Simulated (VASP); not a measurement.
Set up this calculation in VASP 6.6.1, as the native input.

* Task: single point
* Functional: LDA
* Potentials or basis: VASP PAW LDA potentials, release 64 (Se, Ta_pv)
* Cutoff: 400 eV
* k mesh: 12 × 12 × 1
* Occupations: gaussian, width 0.05 eV
* Spin: no spin polarisation
* Dipole correction: yes
* Further INCAR settings: ALGO = Normal; EDIFF = 1e-06; NBANDS = 18; NELMDL = -8

The structure of TaSe2 lies in POSCAR:

```
TaSe2
1.0
    3.3953606433      0.0000000000      0.0000000000
   -1.6976803217      2.9404685721      0.0000000000
    0.0000000000      0.0000000000     30.5035204291
Se Ta
2 1
Direct
    0.6666666667      0.3333333333      0.3833933993
    0.6666666667      0.3333333333      0.4920286730
    0.3333333333      0.6666666667      0.4377110362
```

The input as run:

INCAR

```
PREC = Accurate ; ENCUT = 400
EDIFF = 1E-6 ; ISMEAR = 0
SIGMA = 0.05 ; LREAL = False
LASPH = True ; NELM = 120
ALGO = Normal ; ISIF = 2
LWAVE = False ; LCHARG = True
LDIPOL = True ; IDIPOL = 3
DIPOL = 0.5 0.5 0.438 ; LELF = True
LVHAR = True ; LVACPOTAV = True
NBANDS = 18 ; GGA_COMPAT = False
NELMDL = -8
```

KPOINTS

```
Automatic mesh
0
Gamma
  12 12 1
```

Potentials or basis: VASP PAW LDA potentials, release 64 (Se, Ta_pv).

Launch:

```sh
$ cat potpaw_LDA.64/Se/POTCAR potpaw_LDA.64/Ta_pv/POTCAR > POTCAR
$ mpirun -np 1 vasp_std > vasp.out
```

It gave:

```yaml
Largest_force: 0.082 eV/Å
Band_gap_on_the_k_mesh: zero (an odd number of electrons rules out a gap without spin polarisation)
```

Caveat: spin-orbit coupling is left out, which moves the levels of the heavy elements; an odd number of electrons without spin polarisation forces a metal; a magnetic or distorted state may lie lower.

Run time: 2.3 min on 1 thread of Intel Xeon 8481C (shared host), peak memory 0.29 GiB.
